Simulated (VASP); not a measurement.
Input of a VASP 6.6.1 run:

File INCAR:

```
SYSTEM = GaAs
PREC = Accurate
ENCUT = 500
EDIFF = 1E-8
ISMEAR = -1
SIGMA = 0.05
LREAL = .FALSE.
LASPH = .TRUE.
NELM = 120
ALGO = Normal
ISIF = 3
LWAVE = .FALSE.
LCHARG = .FALSE.
GGA = PE
IBRION = 6
NFREE = 2
POTIM = 0.015
NSW = 1
GGA_COMPAT = .FALSE.
```

The input KPOINTS:

```
Automatic mesh
0
G
  7 7 7
  0 0 0
```

File POSCAR:

```
GaAs
1.0
   -2.4780500000      2.6317040000      1.4848330000
    2.4780500000     -2.6317040000      1.4848330000
    2.4780500000      2.6317040000     -1.4848330000
As Ga
1 1
Direct
    0.9524160000      0.9524160000      0.0000000000
    0.6020630000      0.1020630000      0.5000000000
```

Potentials or basis: VASP PAW PBE potentials, release 64 (As, Ga_d).

Launch:

```bash
$ cat potpaw_PBE.64/As/POTCAR potpaw_PBE.64/Ga_d/POTCAR > POTCAR
$ mpirun -np 1 vasp_std > vasp.out
```

Task: What does it give for the Voigt bulk modulus?

Result: 68 GPa.

Task: Predict the highest phonon frequency at Γ, LO-TO splitting left out.

Result: 164 cm⁻¹.

Elastic tensor in Voigt notation (GPa, in the Cartesian axes of the cell as first typed):
```
121  47  53   0   0   0
 47 162  31   0   0   0
 53  31  67   0   0   0
  0   0   0  44   0   0
  0   0   0   0  37   0
  0   0   0   0   0  71
```

On the elastic constants: the pressures along x, y and z are 2.7, 1.6 and −4.0 GPa, from the first "in kB" line of OUTCAR. VASP's IBRION = 6 tables leave the pressure out of the nine constants of the upper-left block (C11, C12, …, C33). This is a convention, and it matters only for a stressed cell: the moduli and the test of stability need the slopes of stress against strain, which include it. So each of those nine had the mean of the pressures along its two axes added, and the others, such as C44, are unchanged. For a stress that isn't hydrostatic this is approximate, and the constants may still be off by about 6.7 GPa. That makes C11 121 GPa in place of 118.

The PBE elastic-constant run behind this (2 atoms in its input) took 15 min on one MPI rank of virtual AMD Turin. The host was shared, so the time is rough.
